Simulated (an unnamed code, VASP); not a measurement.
**W in VASP and in the unnamed code**

```xyz
5
Lattice="4.5020 0.0000 0.0000 -2.2510 3.8989 0.0000 0.0000 0.0000 19.6759" Properties=species:S:1:pos:R:3 pbc="T T T"
W     3.3765    0.6498    8.2589
W    -1.1255    3.2491    8.9746
W     1.1255    1.9494    9.8379
W     3.3765    0.6498   10.7013
W    -1.1255    3.2491   11.4170
```

Alike in both runs: functional PBE; k mesh 9 × 9 × 1; occupations fermi-dirac, width 0.08 eV; no spin polarisation.

The unnamed code relaxed the structure, and its values are those at the end. VASP's run is a single point on that final structure, the one shown.

|  | VASP | unnamed code |
| --- | --- | --- |
| version | VASP 6.6.1 | unnamed code |
| potentials or method | VASP PAW PBE potentials, release 64 (W_sv), cutoff 520 eV | all-electron LAPW, scalar-relativistic |

|  | VASP | unnamed code | unnamed code less VASP |
| --- | --- | --- | --- |
| rms of the force components (eV/Å) | 0.036 | 0.001 | -0.0353 |

The unnamed code ran all-electron here, and VASP with PAW potentials.

Spin-orbit coupling is off throughout.

Run times:

|  | VASP | unnamed code |
| --- | --- | --- |
| wall time | not given | 6.3 min |
| run on | 1 core | 2 threads |
| processor | Intel Xeon 6975P-C (Granite Rapids) | AMD EPYC 9R45 (Zen 5) |
| launch command | `mpirun -np 1 vasp_std > vasp.out` | `dft run input.yaml --threads 2 --pin off --max-ram 4096MiB --backend cpu --events-out ev --progress --plain --runs-dir out` |

Each time is that of a single run on a host shared with other jobs, which can slow it. The unnamed code's time covers its whole relaxation, of 5 steps. The unnamed code was a development build.
